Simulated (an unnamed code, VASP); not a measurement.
One calculation of GaCo, two programs

The input INCAR:

```
SYSTEM = GaCo
  PREC = Accurate
  ENCUT = 520
  EDIFF = 1E-6
  ISMEAR = 0
  SIGMA = 0.1
  LREAL = .False.
  LASPH = .True.
  NELM = 150
  ALGO = Fast
  ISIF = 2
  LWAVE = .False.
  LCHARG = .False.
  ISPIN = 2
  MAGMOM = -0.01 0.18
  LORBIT = 11
  LMAXMIX = 4
  GGA = PE
  NBANDS = 22
```

Contents of KPOINTS:

```
Automatic mesh
0
Gamma
  14 14 14
  0 0 0
```

File POSCAR:

```
GaCo
1.0
    2.7615486635      0.0000000000      0.0000000000
    0.0000000000      2.7615486635      0.0000000000
    0.0000000000      0.0000000000      2.7615486635
Ga Co
1 1
Direct
    0.5000000000      0.5000000000      0.5000000000
    0.0000000000      0.0000000000      0.0000000000
```

Input for the unnamed code:

```yaml
crystal:
  lattice:
    - [2.7615486635, 0.0, 0.0]
    - [0.0, 2.7615486635, 0.0]
    - [0.0, 0.0, 2.7615486635]
  atoms:
    - { symbol: Ga, position: [0.5, 0.5, 0.5], spin: -0.01 }
    - { symbol: Co, position: [0.0, 0.0, 0.0], spin: 0.18 }
basis:
  ecutwfc: 420
kpoints:
  mp_grid: { grid: [14, 14, 14] }
hamiltonian:
  xc: pbe
scf:
  occupations: { method: gaussian, width: 0.1 }
output:
  forces: true
  stress: true
  eigenvalues: true
  populations: true
magnetization:
  spin_polarized: true
```

Alike in both runs: task single point; functional PBE; k mesh 14 × 14 × 14; occupations gaussian, width 0.1 eV; collinear spin.

```csv
,VASP,unnamed code
version,VASP 6.6.1,unnamed code
potentials or method,"VASP PAW PBE potentials, release 64 (Ga_d, Co)","scalar-relativistic, plane waves, PAW"
plane-wave cutoff (eV),520,420
valence electrons in the cell,22,30
```

|  | VASP | unnamed code | unnamed code less VASP |
| --- | --- | --- | --- |
| gap on the k mesh at the Fermi level (eV) | none | none | - |
| net moment per atom (μB) | 0.00 | 0.00 | 0.000 |

A gap of «none» marks a metal or a gap that the smearing closes. The functional is the same, so the differences come from potentials, cutoffs and numerics. VASP's potentials hold 22 valence electrons a cell and the unnamed code's 30, so a difference there can come from the potentials and not from the codes. The unnamed code's warnings: seeded moment not kept.

Cost of the runs:

- unnamed code: 28 s of wall time on 1 thread (processor not recorded), started by `dft run input.yaml --threads 1 --pin off --max-ram 2560MiB --backend cpu --events-out ev --progress --plain --runs-dir out`.

Each time is that of a single run on a host shared with other jobs, which can slow it. A time includes anything else that the run computed. The unnamed code was a development build. These times show the scale of the cost.
